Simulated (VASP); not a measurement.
Wanted: the native input for a VASP 6.6.1 run.

```yaml
Task: single point
Functional: PBE
Dispersion: D3(BJ)
Potentials_or_basis: VASP PAW PBE potentials, release 64 (B, N)
Cutoff: 600 eV
k_mesh: 12 × 12 × 6
Occupations: gaussian, width 0.02 eV
Spin: no spin polarisation
Dipole_correction: no
Further_INCAR_settings: ALGO = Normal; EDIFF = 1e-06; NBANDS = 16
```

The structure of BN lies in POSCAR:

```
BN
1.0
    2.5411688676      0.0000000000      0.0000000000
   -1.2705844338      2.2007167947      0.0000000000
    0.0000000000      0.0000000000      4.2028501404
B N
2 2
Direct
    0.3333333333      0.6666666667      0.0012361221
    0.6666666667      0.3333333333      0.5012361221
    0.3333333333      0.6666666667      0.3757638779
    0.6666666667      0.3333333333      0.8757638779
```

One way to write it, as run:

INCAR

```
  PREC = Accurate
  ENCUT = 600
  EDIFF = 1E-6
  ISMEAR = 0
  SIGMA = 0.02
  LREAL = False
  LASPH = True
  NELM = 120
  ALGO = Normal
  ISIF = 2
  LWAVE = False
  LCHARG = False
  GGA = PE
  IVDW = 12
  NBANDS = 16
  GGA_COMPAT = False
```

KPOINTS

```
regular mesh
0
Gamma
  12 12 6
```

Potentials or basis: VASP PAW PBE potentials, release 64 (B, N).

Command:

```bash
$ cat potpaw_PBE.64/B/POTCAR potpaw_PBE.64/N/POTCAR > POTCAR
$ mpirun -np 1 vasp_std > vasp.out
```

It gave:

| Property | Result |
| --- | --- |
| Pressure | 0.2 GPa |
| Largest force | 0.003 eV/Å |
| Band gap on the k mesh | 5.18 eV (least direct gap 8.31 eV) |
| Dispersion energy per atom | -0.210 eV |

Wall time 15 s on 1 thread of Intel Xeon 8481C (shared host), peak memory 0.17 GiB.
